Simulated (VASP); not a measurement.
# Al14SiO24 (a cell with a defect) in VASP: single point with r2SCAN

Aim: the single point of Al14SiO24 (a cell with a defect) with r2SCAN.

All numbers are computed with VASP 6.6.1; they aren't measurements. Logs are shortened: lines on timing, memory, paths and dates and some standing lists are left out, and cuts for length are marked.

## 1. The cell of the first run

The cell holds a defect, 39 atoms: a = 5.181 Å, b = 10.361 Å, c = 10.361 Å, α = 55.29°, β = 55.29°, γ = 55.29°.

## 2. Single point, r2SCAN

The input, POSCAR:

```
Al14SiO24
1.0
    2.4039417600      1.3879164200      4.3742070900
   -4.8078835200      2.7758328500      8.7484141800
    0.0000000000     -5.5516656900      8.7484141800
Si Al O
1 14 24
Direct
    0.7506552600      0.3712847800      0.3795545600
    0.1422796400      0.0742730900      0.0769135200
    0.3533671200      0.1659294500      0.1761901400
    0.6400936700      0.3286706200      0.8216034500
    0.8417265200      0.4270178900      0.9339932600
    0.1725856000      0.0768050900      0.5705070600
    0.3285331100      0.1804747900      0.6737050000
    0.6593533600      0.8168824100      0.3240125900
    0.8613292400      0.9292792500      0.4221572500
    0.1535389600      0.5805903100      0.0764387400
    0.3478674100      0.6745793900      0.1702791900
    0.6502105400      0.8264350100      0.8232908200
    0.8507864000      0.9275869600      0.9246541600
    0.1478006900      0.5747143400      0.5849886800
    0.3588922400      0.6738505800      0.6768018300
    0.4530853200      0.0243699500      0.3738801500
    0.9773349800      0.1114129000      0.2743107400
    0.0764529700      0.3733534500      0.2121274900
    0.7428099000      0.2227430700      0.0310117500
    0.2504809300      0.2639856200      0.4867136600
    0.5521748100      0.4881132900      0.1132305500
    0.4402721100      0.0315582400      0.8733205000
    0.9336238000      0.1235512600      0.7877892800
    0.0481307600      0.3770503300      0.7264450700
    0.7503887000      0.2064450200      0.5445755800
    0.2477941500      0.2773068300      0.9731714100
    0.5236502000      0.4766328500      0.6396221200
    0.4250319300      0.5387680100      0.3774667300
    0.9492682700      0.6377451500      0.2627832700
    0.0671097900      0.8722907700      0.2199422400
    0.7507250900      0.7243810500      0.0264815200
    0.2533443400      0.7777427800      0.4735905700
    0.5707336700      0.9691558400      0.1217617100
    0.4341997600      0.5309143200      0.8787259500
    0.9304142600      0.6292273900      0.7817110600
    0.0610521400      0.8775477500      0.7192892500
    0.7582437100      0.7199215400      0.5281953800
    0.2506445200      0.7891669000      0.9616968000
    0.5676263100      0.9633165600      0.6271808300
```

The input, INCAR.step1:

```
SYSTEM = Al14SiO24
ALGO = Normal
EDIFF = 1E-5
ENCUT = 580
GGA = PE
GGA_COMPAT = .FALSE.
ISMEAR = -1
LASPH = .TRUE.
LCHARG = .FALSE.
LREAL = Auto
LWAVE = .TRUE.
NBANDS = 120
NELECT = 192.0
NELM = 120
PREC = Accurate
SIGMA = 0.01
```

The input, INCAR.step2:

```
SYSTEM = Al14SiO24
ALGO = Normal
EDIFF = 1E-6
ENCUT = 580
GGA_COMPAT = .FALSE.
ISIF = 2
ISMEAR = -1
ISTART = 1
LASPH = .TRUE.
LCHARG = .FALSE.
LMIXTAU = .TRUE.
LREAL = Auto
LWAVE = .FALSE.
METAGGA = R2SCAN
NBANDS = 120
NELECT = 192.0
NELM = 120
PREC = Accurate
SIGMA = 0.01
```

The input, KPOINTS:

```
Automatic mesh
0
Gamma
  1 1 1
  0.25 0.25 0.25
```

Potentials or basis: VASP PAW PBE potentials, release 64 (Si, Al, O).

Run with:

```
cat potpaw_PBE.64/Si/POTCAR potpaw_PBE.64/Al/POTCAR potpaw_PBE.64/O/POTCAR > POTCAR
cp INCAR.step1 INCAR
mpirun -np 1 vasp_std > vasp.out
cp INCAR.step2 INCAR
mpirun -np 1 vasp_std > vasp.out
```

OUTCAR:

```text
SYSTEM = Al14SiO24
   EDIFF = 1E-6
   ENCUT = 580
   ISIF = 2
   ISMEAR = -1
   ISTART = 1
   LASPH = .TRUE.
   LREAL = Auto
   METAGGA = R2SCAN
   NELECT = 192.0
   NELM = 120
   PREC = Accurate

 ion  position               nearest neighbor table
   1  0.751  0.371  0.380-  25 1.59  28 1.59  18 1.59   7 2.91   6 2.91   3 2.96  14 2.96  10 2.98
                            11 2.98
   2  0.142  0.074  0.077-  30 1.86  19 1.88  17 1.90  22 1.90  26 1.99  33 2.04   3 2.59   9 2.76
                             5 2.82  13 2.84   3 3.25  11 3.29   7 3.31
   3  0.353  0.166  0.176-  17 1.87  16 1.88  19 1.89  18 1.90  33 1.93  26 1.97   2 2.59   8 2.80
                             4 2.85   1 2.96   2 3.25   6 3.28
   4  0.640  0.329  0.822-  27 1.79  23 1.87  26 1.88  24 1.99  34 2.01  19 2.03   5 2.73  15 2.76
                             7 2.77   3 2.85   5 3.25  13 3.27
   5  0.842  0.427  0.934-  21 1.78  26 1.88  35 1.90  19 1.99  34 2.01  24 2.01   4 2.73  10 2.76
                            14 2.80   2 2.82   4 3.25  12 3.26
   6  0.173  0.077  0.571-  20 1.80  16 1.88  25 1.89  36 1.92  39 1.94  23 2.05   7 2.50   9 2.77
                            13 2.85   1 2.91   3 3.28  15 3.31
   7  0.329  0.180  0.674-  20 1.80  24 1.88  25 1.89  22 1.93  23 1.94  39 2.05   6 2.50   4 2.77
                            12 2.85   1 2.91  14 3.28   2 3.31
   8  0.659  0.817  0.324-  29 1.78  32 1.88  33 1.90  37 1.99  30 2.01  16 2.01   9 2.73  11 2.77
                             3 2.80  15 2.82   9 3.25  13 3.26
   9  0.861  0.929  0.422-  17 1.79  39 1.87  32 1.88  16 1.99  30 2.01  37 2.03   8 2.73   2 2.76
                             6 2.77  14 2.85   8 3.25  12 3.27
  10  0.154  0.581  0.076-  29 1.86  34 1.88  21 1.89  18 1.91  31 1.91  38 1.99  11 2.49   5 2.76
                            13 2.79   1 2.98  15 3.29  11 3.34
  11  0.348  0.675  0.170-  21 1.86  30 1.88  29 1.89  28 1.91  31 1.91  38 1.99  10 2.49   8 2.77
                            12 2.79   1 2.98   2 3.29  10 3.34
  12  0.650  0.826  0.823-  39 1.83  35 1.84  38 1.84  31 1.98  22 1.99  36 2.00  13 2.65  11 2.79
                            15 2.84   7 2.85   5 3.26  13 3.27   9 3.27
  13  0.851  0.928  0.925-  23 1.83  33 1.84  38 1.84  31 1.98  36 1.99  22 2.00  12 2.65  10 2.79
                             2 2.84   6 2.85   8 3.26   4 3.27  12 3.27
  14  0.148  0.575  0.585-  27 1.87  24 1.88  37 1.89  28 1.90  35 1.93  32 1.97  15 2.59   5 2.80
                             9 2.85   1 2.96  15 3.25   7 3.28
  15  0.359  0.674  0.677-  34 1.86  37 1.88  27 1.89  36 1.90  32 1.99  35 2.04  14 2.59   4 2.76
                             8 2.82  12 2.84  14 3.25  10 3.29   6 3.31
  16  0.453  0.024  0.374-   3 1.88   6 1.88   9 1.99   8 2.01
  17  0.977  0.111  0.274-   9 1.79   3 1.87   2 1.90
  18  0.076  0.373  0.212-   1 1.59   3 1.90  10 1.91
  19  0.743  0.223  0.031-   2 1.88   3 1.89   5 1.99   4 2.03
  20  0.250  0.264  0.487-   7 1.80   6 1.80
  21  0.552  0.488  0.113-   5 1.78  11 1.86  10 1.89
  22  0.440  0.032  0.873-   2 1.90   7 1.93  12 1.99  13 2.00
  23  0.934  0.124  0.788-  13 1.83   4 1.87   7 1.94   6 2.05
  24  0.048  0.377  0.726-  14 1.88   7 1.88   4 1.99   5 2.01
  25  0.750  0.206  0.545-   1 1.59   7 1.89   6 1.89
  26  0.248  0.277  0.973-   4 1.88   5 1.88   3 1.97   2 1.99
  27  0.524  0.477  0.640-   4 1.79  14 1.87  15 1.89
  28  0.425  0.539  0.377-   1 1.59  14 1.90  11 1.91
  29  0.949  0.638  0.263-   8 1.78  10 1.86  11 1.89
  30  0.067  0.872  0.220-   2 1.86  11 1.88   9 2.01   8 2.01
  31  0.751  0.724  0.026-  11 1.91  10 1.91  13 1.98  12 1.98
  32  0.253  0.778  0.474-   9 1.88   8 1.88  14 1.97  15 1.99
  33  0.571  0.969  0.122-  13 1.84   8 1.90   3 1.93   2 2.04
  34  0.434  0.531  0.879-  15 1.86  10 1.88   4 2.01   5 2.01
  35  0.930  0.629  0.782-  12 1.84   5 1.90  14 1.93  15 2.04
  36  0.061  0.878  0.719-  15 1.90   6 1.92  13 1.99  12 2.00
  37  0.758  0.720  0.528-  15 1.88  14 1.89   8 1.99   9 2.03
  38  0.251  0.789  0.962-  12 1.84  13 1.84  10 1.99  11 1.99
  39  0.568  0.963  0.627-  12 1.83   9 1.87   6 1.94   7 2.05

  LATTYP: Found a base centered monoclinic cell.
 ALAT       =    14.1357248932
 B/A-ratio  =     0.6802457687
 C/A-ratio  =     0.3664920515
 COS(beta)  =    -0.1016821374

  Lattice vectors:

 A1 = (   7.2118252800,  -1.3879164300,  -4.3742070900)
 A2 = (   2.4039417600,   6.9395821100,  -4.3742070900)
 A3 = (   2.4039417600,   1.3879164200,   4.3742070900)

Analysis of symmetry for initial positions (statically):
=====================================================================
 Subroutine PRICEL returns:
 Original cell was already a primitive cell.

 Routine SETGRP: Setting up the symmetry group for a
 base centered monoclinic supercell.

 Subroutine GETGRP returns: Found  1 space group operations
 (whereof  1 operations were pure point group operations)
 out of a pool of  4 trial point group operations.

The static configuration has the point symmetry C_1 .

[... 118 lines left out ...]

Automatic generation of k-mesh.
 Grid dimensions read from file:
 generate k-points for:    1    1    1

 Generating k-lattice:

  Cartesian coordinates                     Fractional coordinates (reciprocal lattice)
     0.207991728  0.120084080  0.076204287     1.000000000 -0.000000000  0.000000000
    -0.103995864  0.060042040  0.038102144     0.000000000  1.000000000  0.000000000
    -0.000000000 -0.120084080  0.038102144     0.000000000  0.000000000  1.000000000

  Length of vectors
     0.251967931  0.125983966  0.125983966

  Shift w.r.t. Gamma in fractional coordinates (k-lattice)
     0.250000000  0.250000000  0.250000000

 Subroutine IBZKPT returns following result:
 ===========================================

 Found      1 irreducible k-points:

 Following reciprocal coordinates:
            Coordinates               Weight
  0.250000  0.250000  0.250000      2.000000
   k-points           NKPTS =      1   k-points in BZ     NKDIM =      1   number of bands    NBANDS=    120
   number of dos      NEDOS =    301   number of ions     NIONS =     39
   total plane-waves  NPLWV = 296352
   dimension x,y,z NGX =    42 NGY =   84 NGZ =   84
   dimension x,y,z NGXF=    84 NGYF=  168 NGZF=  168
   ions per type =               1  14  24
   NGX,Y,Z   is equivalent  to a cutoff of  13.48, 13.48, 13.48 a.u.
   NGXF,Y,Z  is equivalent  to a cutoff of  26.96, 26.96, 26.96 a.u.
 SYSTEM =  Al14SiO24
   PREC   = accura    normal or accurate (medium, high low for compatibility)
   ISTART =      1    job   : 0-new  1-cont  2-samecut
   ICHARG =      0    charge: 1-file 2-atom 10-const
   ISPIN  =      1    spin polarized calculation?
   LNONCOLLINEAR =      F non collinear calculations
   LSORBIT =      F    spin-orbit coupling
   LASPH  =      T    aspherical Exc in radial PAW
   ENCUT  =  580.0 eV  42.63 Ry    6.53 a.u.  10.17 20.35 20.35*2*pi/ulx,y,z
   NELM   =    120;   NELMIN=  2; NELMDL=  0     # of ELM steps
   EDIFF  = 0.1E-05   stopping-criterion for ELM
   LREAL  =      T    real-space projection
   EDIFFG = 0.1E-04   stopping-criterion for IOM
   NSW    =      0    number of steps for IOM
   IBRION =     -1    ionic relax: 0-MD 1-quasi-New 2-CG
   NFREE  =      0    steps in history (QN), initial steepest desc. (CG)
   ISIF   =      2    stress and relaxation
   ISYM   =      2    0-nonsym 1-usesym 2-fastsym
   POTIM  = 0.5000    time-step for ionic-motion
   TEBEG  =    0.0;   TEEND  =   0.0 temperature during run
   PSTRESS=    0.0 pullay stress
   NELECT =     192.0000    total number of electrons
   NUPDOWN=      -1.0000    fix difference up-down
   EMIN   =  10.00;   EMAX   =-10.00  energy-range for DOS
   EFERMI =   0.00;   METHOD = LEGACY
   ISMEAR =    -1;   SIGMA  =   0.01  broadening in eV -4-tet -1-fermi 0-gaus
   EFERMI_NEDOS =   21; number of points for ismear=-14 and -15
   IALGO  =     38    algorithm
   IMIX   =      4    mixing-type and parameters
     AMIX     =   0.40;   BMIX     =  1.00
     AMIX_MAG =   1.60;   BMIX_MAG =  1.00
  volume/ion in A,a.u.               =       8.98        60.61
  Fermi-wavevector in a.u.,A,eV,Ry     =   1.339808  2.531870 24.423628  1.795086
  Thomas-Fermi vector in A             =   2.468171
   LORBIT       =      0    0 simple, 1 ext, 2 COOP (PROOUT), +10 PAW based schemes
   METAGGA = R2SCAN    functional components
   LHFCALC =     F    Hartree Fock is set to
   AEXX    =    0.0000 exact exchange contribution
   IVDW    =     0    specifies the selected vdW correction
   LEPSILON=     F    determine dielectric tensor
   LRPA    =     F    only Hartree local field effects (RPA)
 non-spin polarized calculation
  energy-cutoff  :      580.00
  volume of cell :      350.27
 maximum number of plane-waves:     11107
 NGX is ok and might be reduce to    40
   NGX = 21   NGY = 41   NGZ = 41

 number of electron     191.9999998 magnetization

 Free energy of the ion-electron system (eV)
  ---------------------------------------------------
  ext. energy  EPLUGINS =         0.00000000
  ---------------------------------------------------
  free energy    TOTEN  =      -354.26217826 eV

  energy without entropy =     -354.26217826  energy(sigma->0) =     -354.26217826

 E-fermi :   6.7747     XC(G=0): -11.9530

 val. band max:        6.5098574169   @ k =   0.2500   0.2500   0.2500
 cond. band min:      11.3849937012   @ k =   0.2500   0.2500   0.2500
 fundamental gap:      4.8751362843
 Fermi energy:         6.7746500978

 k-point     1 :       0.2500    0.2500    0.2500
  band No.  band energies     occupation
      1     -15.8431      2.00000
      2     -14.9539      2.00000
      3     -14.9110      2.00000
      4     -14.7010      2.00000
      5     -13.9566      2.00000
      6     -13.9382      2.00000
[... 100 lines left out ...]
    107      15.6081      0.00000
    108      15.7526      0.00000
 [bands above 108 left out]

------------------------ aborting loop because EDIFF is reached ----------------------------------------

  FORCE on cell =-STRESS in cart. coord.  units (eV):
  Direction    XX          YY          ZZ          XY          YZ          ZX
  --------------------------------------------------------------------------------------
  -------------------------------------------------------------------------------------
  Total       15.4644961     15.6416901     13.9002318     -0.1322722     -0.6112188     -1.1262699
  in kB       70.7373062     71.5478225     63.5820879     -0.6050363     -2.7958214     -5.1517553
  external PRESSURE =      68.6224055 kB  Pullay stress =       0.0000000 kB

 VOLUME and BASIS-vectors are now :
 -----------------------------------------------------------------------------
  energy-cutoff  :      580.00
  volume of cell :      350.27
      direct lattice vectors                 reciprocal lattice vectors
     2.403941760  1.387916420  4.374207090     0.207991728  0.120084080  0.076204287
    -4.807883520  2.775832850  8.748414180    -0.103995864  0.060042040  0.038102144
     0.000000000 -5.551665690  8.748414180    -0.000000000 -0.120084080  0.038102144

 POSITION                                       TOTAL-FORCE (eV/Angst)
 -----------------------------------------------------------------------------------
      0.01944     -0.03469      9.85218        -0.005677      0.028466      0.004089
     -0.01506     -0.02336      1.94500        -0.028408     -0.010306      0.071399
      0.05170     -0.02711      4.53870        -0.029390      0.010734     -0.023780
     -0.04146     -2.76054     12.86298         0.006923     -0.011572      0.040791
     -0.02959     -2.83164     15.58858        -0.002436     -0.028457     -0.034721
      0.04562     -2.71453      6.41788        -0.038812      0.003768      0.053286
[... 31 lines left out ...]
     -3.19169     -2.80055     16.41365         0.028359     -0.050963      0.003568
     -3.26697     -0.02007     16.39724        -0.046048     -0.023445     -0.000320
 -----------------------------------------------------------------------------------
    total drift:                               -0.000375     -0.006789     -0.003582

  FREE ENERGIE OF THE ION-ELECTRON SYSTEM (eV)
  ---------------------------------------------------
  free  energy   TOTEN  =      -354.2621782566 eV

  energy  without entropy=     -354.2621782566  energy(sigma->0) =     -354.26217826
```

It took 12 min on 1 thread of Intel Xeon (Emerald Rapids), shared host; peak memory 0.7 GiB.

Results:

| Quantity | Value |
| --- | --- |
| Free energy | -354.2622 eV |
| Largest force | 0.331 eV/Å |

Forces in eV/Å, atoms in the order of the input:
```
Si  -0.006  0.028  0.004
Al  -0.028 -0.010  0.071
Al  -0.029  0.011 -0.024
Al   0.007 -0.012  0.041
Al  -0.002 -0.028 -0.035
Al  -0.039  0.004  0.053
Al   0.023  0.012 -0.037
Al   0.026 -0.004  0.037
Al  -0.007 -0.008 -0.041
Al   0.051 -0.045  0.040
Al   0.013 -0.068 -0.048
Al  -0.005  0.016  0.001
Al  -0.001  0.018 -0.007
Al   0.005  0.037  0.024
Al   0.015  0.026 -0.071
O    0.040 -0.001 -0.009
O    0.253  0.070 -0.081
O   -0.164 -0.266 -0.001
O    0.022  0.033 -0.019
O    0.155 -0.289  0.005
O   -0.182  0.196 -0.086
O    0.045 -0.027 -0.005
O    0.032  0.051  0.001
O   -0.014 -0.033 -0.002
O   -0.163  0.288 -0.006
O    0.023 -0.017 -0.002
O   -0.178 -0.182  0.080
O    0.304 -0.003  0.005
O   -0.079  0.252  0.080
O   -0.034 -0.010 -0.016
O   -0.038  0.057  0.003
O    0.011 -0.032  0.000
O   -0.053  0.001  0.001
O    0.023  0.029  0.013
O    0.022  0.043  0.001
O   -0.001 -0.059  0.002
O   -0.029 -0.003  0.023
O    0.028 -0.051  0.004
O   -0.046 -0.023  0.000
```

Caveat: the k points lie up to 1.22 Å⁻¹ apart, too coarse for converged energies, forces and pressures; the cell carries a net charge on a neutralising background, which shifts energy and pressure; the cell is charged against a uniform background, so pressure and absolute levels hang on convention; the PAW data sets were made with another functional, which shifts forces and pressure a little.
